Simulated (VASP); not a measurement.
Here is a VASP 6.6.1 calculation.

Contents of INCAR:

```
SYSTEM = Al15InN15
  ALGO = Normal
  EDIFF = 1E-6
  ENCUT = 520
  GGA = PE
  GGA_COMPAT = .FALSE.
  ISIF = 2
  ISMEAR = -1
  LASPH = .TRUE.
  LCHARG = .FALSE.
  LREAL = Auto
  LWAVE = .FALSE.
  NBANDS = 88
  NELECT = 130.0
  NELM = 120
  PREC = Accurate
  SIGMA = 0.01
```

File KPOINTS:

```
Automatic mesh
0
Gamma
  1 1 1
  0.25 0.25 0.25
```

File POSCAR:

```
Al15InN15
1.0
    6.2595139100      0.0000000600      0.0000000000
   -3.1297570100      5.4208980300      0.0000000000
    0.0000000000      0.0000000000     10.0348065900
Al In N
15 1 15
Direct
    0.3306514787      0.1699181529      0.2159136781
    0.3587625724      0.1399301323      0.7281843386
    0.1668489313      0.3335476853      0.9985256726
    0.3382587373      0.6862003231      0.2412326514
    0.1530277232      0.8351907683      0.5072327956
    0.3681621828      0.6970599626      0.7645106990
    0.1619848028      0.8336142767      0.9922025812
    0.8142677529      0.1623468928      0.2410542723
    0.6639017507      0.3456451219      0.5072713614
    0.8027167701      0.1309247929      0.7642342611
    0.6666703073      0.3379272124      0.9920093537
    0.8299658060      0.6700004188      0.2494035114
    0.6619544712      0.8367017670      0.4960254047
    0.8431173828      0.6557745469      0.7552844125
    0.6726968365      0.8281256970      1.0046422828
    0.1427228369      0.3563134707      0.4690902568
    0.1625283609      0.3381906430      0.1942338382
    0.3284637675      0.1712930173      0.9220368043
    0.3190751925      0.1800982006      0.5308311578
    0.3479847367      0.7255902910      0.4289878396
    0.1614056592      0.8373164308      0.1828579339
    0.3365119085      0.6668057506      0.9437801232
    0.1672218397      0.7930732078      0.6940442686
    0.7731215087      0.1503605028      0.4288510159
    0.6630798492      0.3390635555      0.1824661974
    0.8342563802      0.1641965861      0.9434115063
    0.7058203853      0.3313329171      0.6941620586
    0.8266393504      0.6720120781      0.4411482135
    0.6675132182      0.8331877735      0.1880482681
    0.8322959391      0.6675594948      0.9379314804
    0.6776186401      0.8209104718      0.6880505307
```

Potentials or basis: VASP PAW PBE potentials, release 64 (Al, In_d, N).

Run with:

```sh
$ cat potpaw_PBE.64/Al/POTCAR potpaw_PBE.64/In_d/POTCAR potpaw_PBE.64/N/POTCAR > POTCAR
$ mpirun -np 1 vasp_std > vasp.out
```

(1) Estimate the largest force.

## Answers

(1) 0.424 eV/Å.

Caveat: the k points lie up to 0.58 Å⁻¹ apart; the cell carries a net charge on a neutralising background, which shifts energy and pressure.

Time and hardware: the PBE single point behind this (31 atoms in its input) needed 9.9 min on one MPI rank of Intel Xeon 8481C. The host was shared with other jobs, which can slow a run.
